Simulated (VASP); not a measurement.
# Si10GeO24 (a cell with a defect) in VASP: single point with LDA

Aim: the single point of Si10GeO24 (a cell with a defect) with LDA.

Program: VASP 6.6.1. These are calculated values, not measurements. Logs are shortened: lines on timing, memory, paths and dates and some standing lists are left out, and cuts for length are marked.

## (1) The cell of the first run

The cell holds a defect, 35 atoms: a = 7.303 Å, b = 7.303 Å, c = 9.825 Å, α = 70.35°, β = 70.35°, γ = 71.26°.

## (2) Single point, LDA

INCAR reads:

```
SYSTEM = Si10GeO24
PREC     = Accurate       ! precision mode
ENCUT    = 520            ! plane-wave cutoff, eV
EDIFF    = 1E-7           ! SCF threshold, eV
ISMEAR   = -1             ! smearing method
SIGMA    = 0.02           ! smearing width, eV
LREAL    = Auto         
LASPH    = .True.         ! aspherical terms in the spheres
NELM     = 100            ! most SCF steps
ALGO     = Normal         ! electronic algorithm
ISIF     = 2              ! what is computed and relaxed
LWAVE    = .False.        ! write WAVECAR
LCHARG   = .True.         ! write CHGCAR
LELF     = .True.         ! ELF
LVHAR    = .True.       
NELECT   = 200.0        
NBANDS   = 122            ! bands
```

KPOINTS reads:

```
Automatic mesh
0
Gamma
  2 2 2
  0 0 0
```

POSCAR reads:

```
Si10GeO24
1.0
   -2.4561950000      4.2542550000      5.4038500000
    4.9123900000      0.0000000000      5.4038500000
    4.9123900000      8.5085090000      0.0000000000
Si Ge O
10 1 24
Direct
    0.0981452824      0.5785988907      0.9546067286
    0.1097419985      0.5783363160      0.4477458452
    0.3976542813      0.9338830486      0.5279840787
   -0.0130497705      0.0061363662      0.7582571813
    0.6135559169      0.0326176445      0.1874599501
    0.9055316805      0.4285273700      0.2897992258
    0.4996775128      0.4915648421      0.5275212664
    0.5654769279      0.0640218554      0.7192953492
    0.9032876412      0.4470810774      0.7817447259
    0.5083506065      0.5014337139      0.0255468838
    0.0351329039      1.0073808594      0.2304392776
    0.3217362170      0.4975613208      0.9716951689
    0.9369044778      0.5301924994      0.1134880907
    0.9293042367      0.1922437337      0.3324137995
    0.1850860292      0.1145353518      0.0697434574
    0.5981171637      0.9419990498      0.0668382752
    0.5907937375      0.2729175054      0.1176505529
    0.3205104211      0.4539455686      0.4867879835
    0.9363464451      0.5559636671      0.6046002248
    0.9288678433      0.2116615940      0.8065247781
    0.1658811411      0.0238265673      0.6046146659
    0.5511667694      0.9996433012      0.5778609408
    0.5572500561      0.3052859136      0.6617767182
    0.8298819797      0.9340779748      0.2279111932
    0.4437102926      0.0062711095      0.3486534796
    0.4290535307      0.6927444467      0.5833476667
    0.6848718499      0.5189878057      0.3825018588
    0.0677216107      0.4756606075      0.3437894934
    0.1196181575      0.8067197312      0.3727129930
    0.7977104903      0.9719128338      0.7285970031
    0.3842520081     -0.0056780285      0.8491269120
    0.4564844584      0.6378029478      0.1353675139
    0.6834629140      0.5423481282      0.8700198214
    0.0684871200      0.4846877460      0.8381006974
    0.0571620603      0.8178418721      0.8869684476
```

Potentials or basis: VASP PAW LDA potentials, release 64 (Si, Ge_d, O).

Command:

```sh
> cat potpaw_LDA.64/Si/POTCAR potpaw_LDA.64/Ge_d/POTCAR potpaw_LDA.64/O/POTCAR > POTCAR
> mpirun -np 1 vasp_std > vasp.out
```

OUTCAR:

```text
SYSTEM = Si10GeO24
   PREC = Accurate
   ENCUT = 520
   EDIFF = 1E-7
   ISMEAR = -1
   LREAL = Auto
   LASPH = .True.
   NELM = 100
   ISIF = 2
   NELECT = 200.0

 ion  position               nearest neighbor table
   1  0.098  0.579  0.955-  12 1.59  35 1.61  13 1.61  34 1.62   9 3.07   6 3.08   4 3.08  10 3.14

   2  0.110  0.578  0.448-  29 1.60  28 1.60  18 1.61  19 1.63   7 3.02   9 3.07   6 3.09
   3  0.398  0.934  0.528-  25 1.61  22 1.61  21 1.62  26 1.62   8 3.07   7 3.07   4 3.10   5 3.12

   4  0.987  0.006  0.758-  35 1.60  20 1.61  30 1.61  21 1.63   1 3.08   3 3.10   8 3.11
   5  0.614  0.033  0.187-  16 1.59  17 1.63  24 1.63  25 1.65   3 3.12
   6  0.906  0.429  0.290-  14 1.60  13 1.61  27 1.61  28 1.62   1 3.08   2 3.09   7 3.11
   7  0.500  0.492  0.528-  23 1.60  27 1.61  26 1.61  18 1.61   2 3.02   8 3.04   3 3.07   6 3.11

   8  0.565  0.064  0.719-  31 1.58  30 1.63  23 1.65  22 1.65   7 3.04   3 3.07   4 3.11
   9  0.903  0.447  0.782-  33 1.60  20 1.61  34 1.61  19 1.62   1 3.07   2 3.07  10 3.08
  10  0.508  0.501  0.026-  32 1.58  12 1.63  17 1.63  33 1.64   9 3.08   1 3.14
  11  0.035  0.007  0.230-  15 1.69  24 1.76  29 1.76  14 1.77
  12  0.322  0.498  0.972-   1 1.59  10 1.63
  13  0.937  0.530  0.113-   6 1.61   1 1.61
  14  0.929  0.192  0.332-   6 1.60  11 1.77
  15  0.185  0.115  0.070-  11 1.69
  16  0.598  0.942  0.067-   5 1.59
  17  0.591  0.273  0.118-   5 1.63  10 1.63
  18  0.321  0.454  0.487-   7 1.61   2 1.61
  19  0.936  0.556  0.605-   9 1.62   2 1.63
  20  0.929  0.212  0.807-   4 1.61   9 1.61
  21  0.166  0.024  0.605-   3 1.62   4 1.63
  22  0.551  1.000  0.578-   3 1.61   8 1.65
  23  0.557  0.305  0.662-   7 1.60   8 1.65
  24  0.830  0.934  0.228-   5 1.63  11 1.76
  25  0.444  0.006  0.349-   3 1.61   5 1.65
  26  0.429  0.693  0.583-   7 1.61   3 1.62
  27  0.685  0.519  0.383-   7 1.61   6 1.61
  28  0.068  0.476  0.344-   2 1.60   6 1.62
  29  0.120  0.807  0.373-   2 1.60  11 1.76
  30  0.798  0.972  0.729-   4 1.61   8 1.63
  31  0.384  0.994  0.849-   8 1.58
  32  0.456  0.638  0.135-  10 1.58
  33  0.683  0.542  0.870-   9 1.60  10 1.64
  34  0.068  0.485  0.838-   9 1.61   1 1.62
  35  0.057  0.818  0.887-   4 1.60   1 1.61

  LATTYP: Found a base centered monoclinic cell.
 ALAT       =    11.8717293927
 B/A-ratio  =     0.7167034405
 C/A-ratio  =     0.8275778210
 COS(beta)  =    -0.4137889470

  Lattice vectors:

 A1 = (   2.4561950000,  -4.2542550000,  -5.4038500000)
 A2 = (  -4.9123900000,   0.0000000000,  -5.4038500000)
 A3 = (   4.9123900000,   8.5085090000,   0.0000000000)

Analysis of symmetry for initial positions (statically):
=====================================================================
 Subroutine PRICEL returns:
 Original cell was already a primitive cell.

 Routine SETGRP: Setting up the symmetry group for a
 base centered monoclinic supercell.

 Subroutine GETGRP returns: Found  1 space group operations
 (whereof  1 operations were pure point group operations)
 out of a pool of  4 trial point group operations.

The static configuration has the point symmetry C_1 .

Analysis of symmetry for dynamics (positions and initial velocities):
=====================================================================
 Subroutine PRICEL returns:
 Original cell was already a primitive cell.

 Routine SETGRP: Setting up the symmetry group for a
 base centered monoclinic supercell.

 Subroutine GETGRP returns: Found  1 space group operations
 (whereof  1 operations were pure point group operations)
 out of a pool of  4 trial point group operations.

The dynamic configuration has the point symmetry C_1 .

 Subroutine INISYM returns: Found  1 space group operations
 (whereof  1 operations are pure point group operations),
 and found     1 'primitive' translations

----------------------------------------------------------------------------------------

                                     Primitive cell

  volume of cell :     451.7307

  direct lattice vectors                    reciprocal lattice vectors
    -2.456195000  4.254255000  5.403850000    -0.101783447  0.058764701  0.092526622
     4.912390000  0.000000000  5.403850000     0.101783447 -0.058764701  0.092526627
     4.912390000  8.508509000  0.000000000     0.050891729  0.088147051 -0.046263316

  length of vectors
     7.302956546  7.302956274  9.824779942     0.149580533  0.149580536  0.111804138

  position of ions in fractional coordinates (direct lattice)
     0.098145282  0.578598891  0.954606729
     0.109741998  0.578336316  0.447745845
     0.397654281  0.933883049  0.527984079
     0.986950230  0.006136366  0.758257181
     0.613555917  0.032617645  0.187459950
     0.905531680  0.428527370  0.289799226
[... 27 lines left out ...]
     0.068487120  0.484687746  0.838100697
     0.057162060  0.817841872  0.886968448

  ion indices of the primitive-cell ions
   primitive index   ion index
                 1           1
                 2           2
                 3           3
                 4           4
                 5           5
                 6           6
[... 27 lines left out ...]
                34          34
                35          35

----------------------------------------------------------------------------------------

 KPOINTS: Automatic mesh

Automatic generation of k-mesh.
 Grid dimensions read from file:
 generate k-points for:    2    2    2

 Generating k-lattice:

  Cartesian coordinates                     Fractional coordinates (reciprocal lattice)
    -0.050891723  0.029382350  0.046263311     0.500000000 -0.000000000 -0.000000000
     0.050891723 -0.029382350  0.046263314     0.000000000  0.500000000  0.000000000
     0.025445865  0.044073526 -0.023131658     0.000000000  0.000000000  0.500000000

  Length of vectors
     0.074790266  0.074790268  0.055902069

  Shift w.r.t. Gamma in fractional coordinates (k-lattice)
     0.000000000  0.000000000  0.000000000

 Subroutine IBZKPT returns following result:
 ===========================================

 Found      8 irreducible k-points:

 Following reciprocal coordinates:
            Coordinates               Weight
  0.000000  0.000000  0.000000      1.000000
  0.500000 -0.000000 -0.000000      1.000000
  0.000000  0.500000  0.000000      1.000000
  0.500000  0.500000  0.000000      1.000000
  0.000000  0.000000  0.500000      1.000000
  0.500000 -0.000000  0.500000      1.000000
  0.000000  0.500000  0.500000      1.000000
  0.500000  0.500000  0.500000      1.000000
   k-points           NKPTS =      8   k-points in BZ     NKDIM =      8   number of bands    NBANDS=    122
   number of dos      NEDOS =    301   number of ions     NIONS =     35
   total plane-waves  NPLWV = 233280
   dimension x,y,z NGX =    54 NGY =   54 NGZ =   80
   dimension x,y,z NGXF=   108 NGYF=  108 NGZF=  160
   ions per type =              10   1  24
   NGX,Y,Z   is equivalent  to a cutoff of  12.29, 12.29, 13.54 a.u.
   NGXF,Y,Z  is equivalent  to a cutoff of  24.59, 24.59, 27.07 a.u.
 SYSTEM =  Si10GeO24
   PREC   = accura    normal or accurate (medium, high low for compatibility)
   ISTART =      0    job   : 0-new  1-cont  2-samecut
   ICHARG =      2    charge: 1-file 2-atom 10-const
   ISPIN  =      1    spin polarized calculation?
   LNONCOLLINEAR =      F non collinear calculations
   LSORBIT =      F    spin-orbit coupling
   LASPH  =      T    aspherical Exc in radial PAW
   ENCUT  =  520.0 eV  38.22 Ry    6.18 a.u.  13.58 13.58 18.27*2*pi/ulx,y,z
   NELM   =    100;   NELMIN=  2; NELMDL= -5     # of ELM steps
   EDIFF  = 0.1E-06   stopping-criterion for ELM
   LREAL  =      T    real-space projection
   EDIFFG = 0.1E-05   stopping-criterion for IOM
   NSW    =      0    number of steps for IOM
   IBRION =     -1    ionic relax: 0-MD 1-quasi-New 2-CG
   NFREE  =      0    steps in history (QN), initial steepest desc. (CG)
   ISIF   =      2    stress and relaxation
   ISYM   =      2    0-nonsym 1-usesym 2-fastsym
   POTIM  = 0.5000    time-step for ionic-motion
   TEBEG  =    0.0;   TEEND  =   0.0 temperature during run
   PSTRESS=    0.0 pullay stress
   NELECT =     200.0000    total number of electrons
   NUPDOWN=      -1.0000    fix difference up-down
   EMIN   =  10.00;   EMAX   =-10.00  energy-range for DOS
   EFERMI =   0.00;   METHOD = LEGACY
   ISMEAR =    -1;   SIGMA  =   0.02  broadening in eV -4-tet -1-fermi 0-gaus
   EFERMI_NEDOS =   21; number of points for ismear=-14 and -15
   IALGO  =     38    algorithm
   IMIX   =      4    mixing-type and parameters
     AMIX     =   0.40;   BMIX     =  1.00
     AMIX_MAG =   1.60;   BMIX_MAG =  1.00
  volume/ion in A,a.u.               =      12.91        87.10
  Fermi-wavevector in a.u.,A,eV,Ry     =   1.247742  2.357891 21.182384  1.556861
  Thomas-Fermi vector in A             =   2.381861
   LORBIT       =      0    0 simple, 1 ext, 2 COOP (PROOUT), +10 PAW based schemes
   GGA     = CA    functional components
   LHFCALC =     F    Hartree Fock is set to
   AEXX    =    0.0000 exact exchange contribution
   IVDW    =     0    specifies the selected vdW correction
   LEPSILON=     F    determine dielectric tensor
   LRPA    =     F    only Hartree local field effects (RPA)
 non-spin polarized calculation
  energy-cutoff  :      520.00
  volume of cell :      451.73
 maximum number of plane-waves:     12194
   NGX = 27   NGY = 27   NGZ = 37

 number of electron     199.9999990 magnetization

 Free energy of the ion-electron system (eV)
  ---------------------------------------------------
  ext. energy  EPLUGINS =         0.00000000
  ---------------------------------------------------
  free energy    TOTEN  =      -280.63836030 eV

  energy without entropy =     -280.60619677  energy(sigma->0) =     -280.62227853

 E-fermi :   1.8165     XC(G=0):  -9.8541

 val. band max:        1.8164201640   @ k =   0.5000  -0.0000   0.5000
 cond. band min:       1.8194875682   @ k =   0.0000   0.0000   0.0000
 fundamental gap:      0.0030674041
 Fermi energy:         1.8164931750

 k-point     1 :       0.0000    0.0000    0.0000
  band No.  band energies     occupation
      1     -22.4270      2.00000
      2     -22.3672      2.00000
      3     -22.2827      2.00000
      4     -22.1138      2.00000
      5     -22.0911      2.00000
      6     -18.9580      2.00000
[... 104 lines left out ...]
    111       9.5147      0.00000
    112       9.6113      0.00000
[... 803 lines left out ...]
    111       9.2835      0.00000
    112       9.3911      0.00000
 [bands above 112 left out]

------------------------ aborting loop because EDIFF is reached ----------------------------------------

  FORCE on cell =-STRESS in cart. coord.  units (eV):
  Direction    XX          YY          ZZ          XY          YZ          ZX
  --------------------------------------------------------------------------------------
  -------------------------------------------------------------------------------------
  Total       12.3162221     12.8422912      9.0184136     -2.1406048      0.9144898      1.9809683
  in kB       43.6826019     45.5484392     31.9860886     -7.5921973      3.2434699      7.0260060
  external PRESSURE =      40.4057099 kB  Pullay stress =       0.0000000 kB

 VOLUME and BASIS-vectors are now :
 -----------------------------------------------------------------------------
  energy-cutoff  :      520.00
  volume of cell :      451.73
      direct lattice vectors                 reciprocal lattice vectors
    -2.456195000  4.254255000  5.403850000    -0.101783447  0.058764701  0.092526622
     4.912390000  0.000000000  5.403850000     0.101783447 -0.058764701  0.092526627
     4.912390000  8.508509000  0.000000000     0.050891729  0.088147051 -0.046263316

 POSITION                                       TOTAL-FORCE (eV/Angst)
 -----------------------------------------------------------------------------------
      7.29064      8.53982      3.65702        -0.011331      0.000273      0.003555
      4.77097      4.27652      3.71827        -0.026494      0.001740     -0.016695
      6.20455      6.18408      7.19543         0.011030     -0.024220     -0.008021
      1.33086     10.65038      5.36649         0.009651      0.019704      0.012510
     -0.42591      4.20523      3.49182         0.064523      0.039630     -0.039247
      1.30454      6.31812      7.20906         0.057535     -0.024351      0.023787
[... 27 lines left out ...]
      6.32983      7.42235      2.98927        -0.022696      0.004163      0.016347
      8.23429      7.78996      4.72839         0.008099      0.007467     -0.015372
 -----------------------------------------------------------------------------------
    total drift:                               -0.007522      0.000247     -0.016499

  FREE ENERGIE OF THE ION-ELECTRON SYSTEM (eV)
  ---------------------------------------------------
  free  energy   TOTEN  =      -280.6383602962 eV

  energy  without entropy=     -280.6061967696  energy(sigma->0) =     -280.62227853
```

Run time: 27 min. Hardware: 1 thread of Intel Xeon (Emerald Rapids), shared host; peak memory 0.56 GiB.

Results:

| Item | Value |
| --- | --- |
| Free energy | -280.6384 eV |
| Largest force | 0.219 eV/Å |

Forces on the atoms (eV/Å):
```
Si  -0.011  0.000  0.004
Si  -0.026  0.002 -0.017
Si   0.011 -0.024 -0.008
Si   0.010  0.020  0.013
Si   0.065  0.040 -0.039
Si   0.058 -0.024  0.024
Si   0.018  0.004  0.024
Si  -0.097 -0.007  0.112
Si  -0.022  0.003  0.002
Si  -0.094 -0.061  0.001
Ge   0.067  0.077 -0.106
O    0.022  0.035  0.041
O   -0.008 -0.002 -0.010
O    0.104  0.036 -0.086
O   -0.036 -0.099  0.192
O   -0.119 -0.126 -0.097
O   -0.028 -0.021 -0.026
O   -0.013 -0.002 -0.001
O   -0.010 -0.012 -0.006
O    0.005  0.007 -0.006
O    0.013  0.001  0.028
O   -0.046 -0.023  0.075
O   -0.026  0.026  0.005
O    0.002 -0.015 -0.102
O   -0.015 -0.051 -0.022
O    0.034  0.016 -0.015
O    0.051 -0.010  0.051
O   -0.015 -0.008  0.013
O    0.024  0.046 -0.003
O   -0.029 -0.030 -0.001
O    0.027  0.015 -0.133
O    0.088  0.173  0.099
O    0.013  0.006 -0.006
O   -0.023  0.004  0.016
O    0.008  0.007 -0.015
```

Caveat: the k points lie up to 0.47 Å⁻¹ apart; the cell carries a net charge on a neutralising background, which shifts energy and pressure; the cell is charged against a uniform background, so pressure and absolute levels hang on convention.
